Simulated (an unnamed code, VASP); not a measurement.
**SnSe: VASP beside the unnamed code**

```
Sn Se
1.0
     0.00000    3.36398    3.36398
     3.36398    0.00000    3.36398
     3.36398    3.36398    0.00000
Sn Se
1 1
Direct
  0.00000 0.00000 0.00000
  0.25000 0.25000 0.25000
```

Alike in both runs: task single point; functional PBE; k mesh 6 × 6 × 6; occupations fermi-dirac, width 0.02 eV; no spin polarisation.

```csv
,VASP,unnamed code
version,VASP 6.6.1,unnamed code
potentials or method,"VASP PAW PBE potentials, release 64 (Sn_d, Se)","plane waves, PAW"
plane-wave cutoff (eV),520,420
valence electrons in the cell,20,30
```

|  | VASP | unnamed code | unnamed code less VASP |
| --- | --- | --- | --- |
| pressure (GPa) | 0.8 | 0.8 | 0.00 |

With one functional, cell and mesh, what is left measures potentials, basis and numerics. VASP's potentials hold 20 valence electrons a cell and the unnamed code's 30, so a difference there can come from the potentials and not from the codes.

Run times:

|  | VASP | unnamed code |
| --- | --- | --- |
| wall time | not given | 1.7 s |
| run on | 1 core | 2 threads |
| processor | Intel Xeon 6975P-C (Granite Rapids) | Arm Neoverse V2 |
| launch command | `mpirun -np 1 vasp_std > vasp.out` | `dft run input.yaml --threads 2 --pin off --max-ram 2764MiB --backend cpu --events-out ev --progress --plain --runs-dir out` |

Each run was timed once on a shared host, so it is rough. A run may also have computed things that aren't shown. The unnamed code was a development build.
